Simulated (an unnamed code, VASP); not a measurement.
MoS2: VASP beside the unnamed code

File INCAR:

```
SYSTEM = MoS2
ALGO = Normal
EDIFF = 1E-7
ENCUT = 520
GGA = PE
ISIF = 2
ISMEAR = 0
IVDW = 12
LASPH = .TRUE.
LCHARG = .TRUE.
LELF = .TRUE.
LREAL = .FALSE.
LVHAR = .TRUE.
LWAVE = .FALSE.
NBANDS = 35
NELM = 80
PREC = Accurate
SIGMA = 0.05
```

Contents of KPOINTS:

```
k-points
0
G
  12 12 4
  0 0 0
```

The input POSCAR:

```
MoS2
1.0
    3.3068000000      0.0000000000      0.0000000000
   -1.6534000000      2.8637728052      0.0000000000
    0.0000000000      0.0000000000     11.6603000000
Mo S
2 4
Direct
    0.6666666667      0.3333333333      0.2501439769
    0.3333333333      0.6666666667      0.7498560231
    0.3333333333      0.6666666667      0.3795985159
    0.6666666667      0.3333333333      0.8793132861
    0.3333333333      0.6666666667      0.1206867139
    0.6666666667      0.3333333333      0.6204014841
```

Input for the unnamed code:

```yaml
crystal:
  lattice:
    - [3.3068, 0.0, 0.0]
    - [-1.6534, 2.8637728052, 0.0]
    - [0.0, 0.0, 11.6603]
  atoms:
    - { symbol: Mo, position: [0.6666666667, 0.3333333333, 0.2501439769] }
    - { symbol: Mo, position: [0.3333333333, 0.6666666667, 0.7498560231] }
    - { symbol: S, position: [0.3333333333, 0.6666666667, 0.3795985159] }
    - { symbol: S, position: [0.6666666667, 0.3333333333, 0.8793132861] }
    - { symbol: S, position: [0.3333333333, 0.6666666667, 0.1206867139] }
    - { symbol: S, position: [0.6666666667, 0.3333333333, 0.6204014841] }
basis:
  ecutwfc: 420
kpoints:
  mp_grid: { grid: [12, 12, 4] }
hamiltonian:
  xc: pbe
  pseudopotentials: { kind: paw, paw: { folder: soft_1 } }
  dispersion: d3bj
scf:
  occupations: { method: gaussian, width: 0.05 }
output:
  forces: true
  stress: true
  eigenvalues: true
```

Alike in both runs: task single point; functional PBE; dispersion D3(BJ); k mesh 12 × 12 × 4; occupations gaussian, width 0.05 eV; no spin polarisation.

|  | VASP | unnamed code |
| --- | --- | --- |
| version | VASP 6.6.1 | unnamed code |
| potentials or method | VASP PAW PBE potentials, release 64 (Mo_sv, S) | scalar-relativistic, plane waves, PAW |
| plane-wave cutoff (eV) | 520 | 420 |
| valence electrons in the cell | 52 | 52 |

|  | VASP | unnamed code | unnamed code less VASP |
| --- | --- | --- | --- |
| gap on the k mesh at the Fermi level (eV) | 0.12 | 0.10 | -0.018 |
| least direct gap on the mesh (eV) | 1.22 | 1.21 | -0.002 |
| pressure (GPa) | -7.3 | -7.2 | +0.11 |
| traceless stress, the component that is largest in VASP (GPa) | 9.00 | 9.02 | +0.012 |
| rms of the force components (eV/Å) | 0.026 | 0.031 | +0.0054 |

Atom by atom the forces differ by 0.005 eV/Å (rms over components).

How long it took:

- unnamed code: 3.8 s of wall time on 4 threads of an Arm Neoverse V1, started by `dft run input.yaml --threads 4 --pin off --max-ram 8192MiB --backend cpu --events-out ev --progress --plain --runs-dir out`.

Each run was timed once on a shared host, so it is rough. A time includes anything else that the run computed. The unnamed code was a development build.
